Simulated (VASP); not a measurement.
Input of a VASP 6.6.1 run:

Contents of INCAR:

```
PREC = Accurate
ENCUT = 600
EDIFF = 1E-6
ISMEAR = 0
SIGMA = 0.02
LREAL = False
LASPH = True
NELM = 60
ALGO = Normal
ISIF = 4
LWAVE = False
LCHARG = False
IBRION = 2
NSW = 50
EDIFFG = -0.01
```

KPOINTS

```
Automatic mesh
0
Gamma
  6 6 8
```

POSCAR

```
SnO2
1.0
    4.7680197781      0.0000000000      0.0000000000
    0.0000000000      4.7710242465      0.0000000000
    0.0000000000      0.0000000000      3.2216058078
Sn O
2 4
Direct
    0.5000000000      0.5000000000      0.5000000000
    0.0000000000      0.0000000000      0.0000000000
    0.3055669669      0.3065721211      0.0000000000
    0.8055669669      0.1934278789      0.5000000000
    0.1944330331      0.8065721211      0.5000000000
    0.6944330331      0.6934278789      0.0000000000
```

Potentials or basis: VASP PAW LDA potentials, release 64 (Sn_d, O).

Launch:

```bash
$ cat potpaw_LDA.64/Sn_d/POTCAR potpaw_LDA.64/O/POTCAR > POTCAR
$ mpirun -np 1 vasp_std > vasp.out
```

Problem. Predict the band gap on the k mesh.

Solution. 0.88 eV.

Forces on the atoms (eV/Å):
```
Sn   0.000  0.000  0.000
Sn   0.000  0.000  0.000
O    0.001 -0.003  0.000
O    0.001  0.003  0.000
O   -0.001 -0.003  0.000
O   -0.001  0.003  0.000
```

Caveat: spin-orbit coupling is left out, which moves the levels of the heavy elements.

Cost: the LDA cell relaxation behind this (6 atoms in its input) took 5.5 min (wall time) on one MPI rank of Intel Xeon Platinum 8559C (Emerald Rapids). The host was shared with other jobs.
